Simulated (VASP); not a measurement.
# CdSe4 (P2_1/c) in VASP: single point with PBE

Aim: the single point of CdSe4 with PBE.

All numbers are computed with VASP 6.6.1; they aren't measurements. Logs are shortened: lines on timing, memory, paths and dates and some standing lists are left out, and cuts for length are marked.

### Step 1. The cell of the first run

Symmetry: P2_1/c, No. 14, monoclinic system. Conventional cell: a = 6.591 Å, b = 5.608 Å, c = 8.405 Å, α = 90.00°, β = 105.67°, γ = 90.00°. Cd (site symmetry -1) has 8 Se at 2.62 to 3.60 Å within 3.7 Å. Within 3.1 Å of Se (site symmetry 1) lie 2 Se at 2.37 to 2.44 Å. Se (site symmetry 1) has 1 Se at 2.37 Å and 2 Cd at 2.62 to 3.06 Å within 3.1 Å.

### Step 2. Single point, PBE

Input file INCAR:

```
SYSTEM = CdSe4
  PREC = Accurate
  ENCUT = 520
  EDIFF = 1E-6
  ISMEAR = 0
  SIGMA = 0.01
  LREAL = .False.
  LASPH = .True.
  NELM = 100
  ALGO = Normal
  ISIF = 2
  LWAVE = .False.
  LCHARG = .True.
  GGA = PE
  LELF = .True.
  LVHAR = .True.
  NBANDS = 47
```

Input file KPOINTS:

```
Automatic mesh
0
Gamma
  6 6 4
  0 0 0
```

Input file POSCAR:

```
CdSe4
1.0
    6.5907284157      0.0000000000     -0.0836997846
    0.0000000000      5.6082069582      0.0000000000
   -2.1671835536      0.0000000000      8.1209357312
Cd Se
2 8
Direct
    0.0000000000      0.5000000000      0.5000000000
    0.0000000000      0.0000000000      0.0000000000
    0.6694751270      0.4295693004      0.0850095745
    0.3305248730      0.5704306996      0.9149904255
    0.2009314479      0.1952542245      0.8038756411
    0.7990685521      0.8047457755      0.1961243589
    0.3305248730      0.9295693004      0.4149904255
    0.6694751270      0.0704306996      0.5850095745
    0.7990685521      0.6952542245      0.6961243589
    0.2009314479      0.3047457755      0.3038756411
```

Potentials or basis: VASP PAW PBE potentials, release 64 (Cd, Se).

Started as:

```console
> cat potpaw_PBE.64/Cd/POTCAR potpaw_PBE.64/Se/POTCAR > POTCAR
> mpirun -np 1 vasp_std > vasp.out
```

OUTCAR:

```text
SYSTEM = CdSe4
   PREC = Accurate
   ENCUT = 520
   EDIFF = 1E-6
   ISMEAR = 0
   LREAL = .False.
   LASPH = .True.
   NELM = 100
   ISIF = 2
   GGA = PE

 ion  position               nearest neighbor table
   1  0.000  0.500  0.500-   9 2.62  10 2.62   5 3.06   6 3.06
   2  0.000  0.000  0.000-   5 2.62   6 2.62   9 3.06  10 3.06
   3  0.669  0.430  0.085-   6 2.37   4 2.44
   4  0.331  0.570  0.915-   5 2.37   3 2.44
   5  0.201  0.195  0.804-   4 2.37   2 2.62   1 3.06
   6  0.799  0.805  0.196-   3 2.37   2 2.62   1 3.06
   7  0.331  0.930  0.415-  10 2.37   8 2.44
   8  0.669  0.070  0.585-   9 2.37   7 2.44
   9  0.799  0.695  0.696-   8 2.37   1 2.62   2 3.06
  10  0.201  0.305  0.304-   7 2.37   1 2.62   2 3.06

  LATTYP: Found a simple monoclinic cell.
 ALAT       =     6.5912598722
 B/A-ratio  =     0.8508550819
 C/A-ratio  =     1.2751938794
 COS(beta)  =    -0.2700888856

  Lattice vectors:

 A1 = (   6.5907284157,   0.0000000000,  -0.0836997846)
 A2 = (   0.0000000000,   5.6082069582,   0.0000000000)
 A3 = (  -2.1671835536,   0.0000000000,   8.1209357312)

Analysis of symmetry for initial positions (statically):
=====================================================================
 Subroutine PRICEL returns:
 Original cell was already a primitive cell.

 Routine SETGRP: Setting up the symmetry group for a
 simple monoclinic supercell.

 Subroutine GETGRP returns: Found  4 space group operations
 (whereof  2 operations were pure point group operations)
 out of a pool of  4 trial point group operations.

The static configuration has the point symmetry S_2 .
 The point group associated with its full space group is C_2h.

Analysis of symmetry for dynamics (positions and initial velocities):
=====================================================================
 Subroutine PRICEL returns:
 Original cell was already a primitive cell.

 Routine SETGRP: Setting up the symmetry group for a
 simple monoclinic supercell.

 Subroutine GETGRP returns: Found  4 space group operations
 (whereof  2 operations were pure point group operations)
 out of a pool of  4 trial point group operations.

The dynamic configuration has the point symmetry S_2 .
 The point group associated with its full space group is C_2h.

 Subroutine INISYM returns: Found  4 space group operations
 (whereof  2 operations are pure point group operations),
 and found     1 'primitive' translations

----------------------------------------------------------------------------------------

                                     Primitive cell

  volume of cell :     299.1501

  direct lattice vectors                    reciprocal lattice vectors
     6.590728416  0.000000000 -0.083699785     0.152244264  0.000000000  0.040628479
     0.000000000  5.608206958  0.000000000     0.000000000  0.178310110  0.000000000
    -2.167183554  0.000000000  8.120935731     0.001569131  0.000000000  0.123557263

  length of vectors
     6.591259872  5.608206958  8.405134247     0.157572171  0.178310110  0.123567227

  position of ions in fractional coordinates (direct lattice)
     0.000000000  0.500000000  0.500000000
     0.000000000  0.000000000  0.000000000
     0.669475127  0.429569300  0.085009574
     0.330524873  0.570430700  0.914990426
     0.200931448  0.195254224  0.803875641
     0.799068552  0.804745776  0.196124359
     0.330524873  0.929569300  0.414990426
     0.669475127  0.070430700  0.585009574
     0.799068552  0.695254224  0.696124359
     0.200931448  0.304745776  0.303875641

  ion indices of the primitive-cell ions
   primitive index   ion index
                 1           1
                 2           2
                 3           3
                 4           4
                 5           5
                 6           6
                 7           7
                 8           8
                 9           9
                10          10

----------------------------------------------------------------------------------------

 KPOINTS: Automatic mesh

Automatic generation of k-mesh.
 Grid dimensions read from file:
 generate k-points for:    6    6    4

 Generating k-lattice:

  Cartesian coordinates                     Fractional coordinates (reciprocal lattice)
     0.025374044  0.000000000  0.006771413     0.166666667  0.000000000 -0.000000000
     0.000000000  0.029718352  0.000000000     0.000000000  0.166666667  0.000000000
     0.000392283  0.000000000  0.030889316     0.000000000  0.000000000  0.250000000

  Length of vectors
     0.026262029  0.029718352  0.030891807

  Shift w.r.t. Gamma in fractional coordinates (k-lattice)
     0.000000000  0.000000000  0.000000000

 Subroutine IBZKPT returns following result:
 ===========================================

 Found     56 irreducible k-points:

 Following reciprocal coordinates:
            Coordinates               Weight
  0.000000  0.000000  0.000000      1.000000
  0.166667  0.000000  0.000000      2.000000
  0.333333  0.000000 -0.000000      2.000000
  0.500000  0.000000  0.000000      1.000000
  0.000000  0.166667  0.000000      2.000000
  0.166667  0.166667  0.000000      4.000000
[... 16 lines left out ...]
  0.000000  0.166667  0.250000      4.000000
  0.166667  0.166667  0.250000      4.000000
 [... further k-points ...]
   k-points           NKPTS =     56   k-points in BZ     NKDIM =     56   number of bands    NBANDS=     47
   number of dos      NEDOS =    301   number of ions     NIONS =     10
   total plane-waves  NPLWV = 134400
   dimension x,y,z NGX =    50 NGY =   42 NGZ =   64
   dimension x,y,z NGXF=   100 NGYF=   84 NGZF=  128
   ions per type =               2   8
   NGX,Y,Z   is equivalent  to a cutoff of  12.61, 12.45, 12.66 a.u.
   NGXF,Y,Z  is equivalent  to a cutoff of  25.22, 24.90, 25.32 a.u.
 SYSTEM =  CdSe4
   PREC   = accura    normal or accurate (medium, high low for compatibility)
   ISTART =      0    job   : 0-new  1-cont  2-samecut
   ICHARG =      2    charge: 1-file 2-atom 10-const
   ISPIN  =      1    spin polarized calculation?
   LNONCOLLINEAR =      F non collinear calculations
   LSORBIT =      F    spin-orbit coupling
   LASPH  =      T    aspherical Exc in radial PAW
   ENCUT  =  520.0 eV  38.22 Ry    6.18 a.u.  12.26 10.43 15.63*2*pi/ulx,y,z
   NELM   =    100;   NELMIN=  2; NELMDL= -5     # of ELM steps
   EDIFF  = 0.1E-05   stopping-criterion for ELM
   LREAL  =      F    real-space projection
   EDIFFG = 0.1E-04   stopping-criterion for IOM
   NSW    =      0    number of steps for IOM
   IBRION =     -1    ionic relax: 0-MD 1-quasi-New 2-CG
   NFREE  =      0    steps in history (QN), initial steepest desc. (CG)
   ISIF   =      2    stress and relaxation
   ISYM   =      2    0-nonsym 1-usesym 2-fastsym
   POTIM  = 0.5000    time-step for ionic-motion
   TEBEG  =    0.0;   TEEND  =   0.0 temperature during run
   PSTRESS=    0.0 pullay stress
   NELECT =      72.0000    total number of electrons
   NUPDOWN=      -1.0000    fix difference up-down
   EMIN   =  10.00;   EMAX   =-10.00  energy-range for DOS
   EFERMI =   0.00;   METHOD = LEGACY
   ISMEAR =     0;   SIGMA  =   0.01  broadening in eV -4-tet -1-fermi 0-gaus
   EFERMI_NEDOS =   21; number of points for ismear=-14 and -15
   IALGO  =     38    algorithm
   IMIX   =      4    mixing-type and parameters
     AMIX     =   0.40;   BMIX     =  1.00
     AMIX_MAG =   1.60;   BMIX_MAG =  1.00
  volume/ion in A,a.u.               =      29.92       201.88
  Fermi-wavevector in a.u.,A,eV,Ry     =   1.018332  1.924368 14.109235  1.037000
  Thomas-Fermi vector in A             =   2.151783
   LORBIT       =      0    0 simple, 1 ext, 2 COOP (PROOUT), +10 PAW based schemes
   GGA     = PE    functional components
   LHFCALC =     F    Hartree Fock is set to
   AEXX    =    0.0000 exact exchange contribution
   IVDW    =     0    specifies the selected vdW correction
   LEPSILON=     F    determine dielectric tensor
   LRPA    =     F    only Hartree local field effects (RPA)
 non-spin polarized calculation
 Gauss-broadening in eV      SIGMA  =   0.01
  energy-cutoff  :      520.00
  volume of cell :      299.15
 maximum number of plane-waves:      8094
 NGX is ok and might be reduce to    50

 number of electron      71.9999996 magnetization

 Free energy of the ion-electron system (eV)
  ---------------------------------------------------
  ext. energy  EPLUGINS =         0.00000000
  ---------------------------------------------------
  free energy    TOTEN  =       -30.16562033 eV

  energy without entropy =      -30.16562033  energy(sigma->0) =      -30.16562033

 E-fermi :   1.6879     XC(G=0):  -8.5115

 val. band max:        1.6378405425   @ k =   0.5000   0.0000   0.0000
 cond. band min:       2.3266228880   @ k =   0.0000   0.0000   0.0000
 fundamental gap:      0.6887823454
 Fermi energy:         1.6878749648

 k-point     1 :       0.0000    0.0000    0.0000
  band No.  band energies     occupation
      1     -13.5236      2.00000
      2     -13.2095      2.00000
      3     -12.3055      2.00000
      4     -12.0501      2.00000
      5     -10.3955      2.00000
      6     -10.3839      2.00000
[... 39 lines left out ...]
     46       6.0334      0.00000
     47       7.0264      0.00000

 k-point     2 :       0.1667    0.0000    0.0000
  band No.  band energies     occupation
      1     -13.4829      2.00000
      2     -13.2442      2.00000
      3     -12.2394      2.00000
      4     -12.1628      2.00000
      5     -10.3685      2.00000
      6     -10.3179      2.00000
[... 39 lines left out ...]
     46       6.1415      0.00000
     47       6.9219      0.00000

 k-point     3 :       0.3333    0.0000   -0.0000
  band No.  band energies     occupation
      1     -13.3837      2.00000
      2     -13.3036      2.00000
      3     -12.3856      2.00000
      4     -12.1140      2.00000
      5     -10.3273      2.00000
      6     -10.1859      2.00000
[... 39 lines left out ...]
     46       6.3852      0.00000
     47       6.8044      0.00000

 k-point     4 :       0.5000    0.0000    0.0000
  band No.  band energies     occupation
      1     -13.3298      2.00000
      2     -13.3192      2.00000
      3     -12.5045      2.00000
      4     -12.0531      2.00000
      5     -10.2987      2.00000
      6     -10.1288      2.00000
[... 939 lines left out ...]
     46       5.9504      0.00000
     47       6.6923      0.00000

 k-point    23 :       0.0000    0.1667    0.2500
  band No.  band energies     occupation
      1     -13.4471      2.00000
      2     -13.2512      2.00000
      3     -12.2472      2.00000
      4     -12.0937      2.00000
      5     -10.3980      2.00000
      6     -10.3828      2.00000
[... 39 lines left out ...]
     46       6.0969      0.00000
     47       6.6264      0.00000

 k-point    24 :       0.1667    0.1667    0.2500
  band No.  band energies     occupation
      1     -13.3784      2.00000
      2     -13.3100      2.00000
      3     -12.2613      2.00000
      4     -12.1139      2.00000
      5     -10.4299      2.00000
      6     -10.2923      2.00000
[... 39 lines left out ...]
     46       6.2788      0.00000
     47       6.6704      0.00000

 [... further k-points ...]

------------------------ aborting loop because EDIFF is reached ----------------------------------------

  FORCE on cell =-STRESS in cart. coord.  units (eV):
  Direction    XX          YY          ZZ          XY          YZ          ZX
  --------------------------------------------------------------------------------------
  -------------------------------------------------------------------------------------
  Total        0.2778642      0.3192225      0.2822749      0.0000000      0.0000000     -0.0834134
  in kB        1.4881750      1.7096806      1.5117976      0.0000000      0.0000000     -0.4467427
  external PRESSURE =       1.5698844 kB  Pullay stress =       0.0000000 kB

 VOLUME and BASIS-vectors are now :
 -----------------------------------------------------------------------------
  energy-cutoff  :      520.00
  volume of cell :      299.15
      direct lattice vectors                 reciprocal lattice vectors
     6.590728416  0.000000000 -0.083699785     0.152244264  0.000000000  0.040628479
     0.000000000  5.608206958  0.000000000     0.000000000  0.178310110  0.000000000
    -2.167183554  0.000000000  8.120935731     0.001569131  0.000000000  0.123557263

 POSITION                                       TOTAL-FORCE (eV/Angst)
 -----------------------------------------------------------------------------------
     -1.08359      2.80410      4.06047         0.000000      0.000000      0.000000
      0.00000      0.00000      0.00000         0.000000      0.000000      0.000000
      4.22810      2.40911      0.63432         0.005940     -0.027852      0.000724
      0.19545      3.19909      7.40291        -0.005940      0.027852     -0.000724
     -0.41786      1.09503      6.51140         0.021501     -0.007892     -0.025344
      4.84141      4.51318      1.52583        -0.021501      0.007892      0.025344
      1.27904      5.21322      3.34245        -0.005940     -0.027852     -0.000724
      3.14451      0.39499      4.69479         0.005940      0.027852      0.000724
      3.75781      3.89913      5.58630        -0.021501     -0.007892      0.025344
      0.66573      1.70908      2.45094         0.021501      0.007892     -0.025344
 -----------------------------------------------------------------------------------
    total drift:                                0.000000     -0.000000     -0.000000

  FREE ENERGIE OF THE ION-ELECTRON SYSTEM (eV)
  ---------------------------------------------------
  free  energy   TOTEN  =       -30.1656203280 eV

  energy  without entropy=      -30.1656203280  energy(sigma->0) =      -30.16562033
```

Run time: 16 min. Hardware: 1 thread of Intel Xeon Platinum 8488C (Sapphire Rapids), shared host; peak memory 0.74 GiB.

What came out:

* Free energy: -30.1656 eV
* Pressure: 0.2 GPa
* Largest force: 0.034 eV/Å
* Band gap on the k mesh: 0.69 eV (least direct gap 0.76 eV)

Forces in eV/Å, atoms in the order of the input:
```
Cd   0.000  0.000  0.000
Cd   0.000  0.000  0.000
Se   0.006 -0.028  0.001
Se  -0.006  0.028 -0.001
Se   0.022 -0.008 -0.025
Se  -0.022  0.008  0.025
Se  -0.006 -0.028 -0.001
Se   0.006  0.028  0.001
Se  -0.022 -0.008  0.025
Se   0.022  0.008 -0.025
```
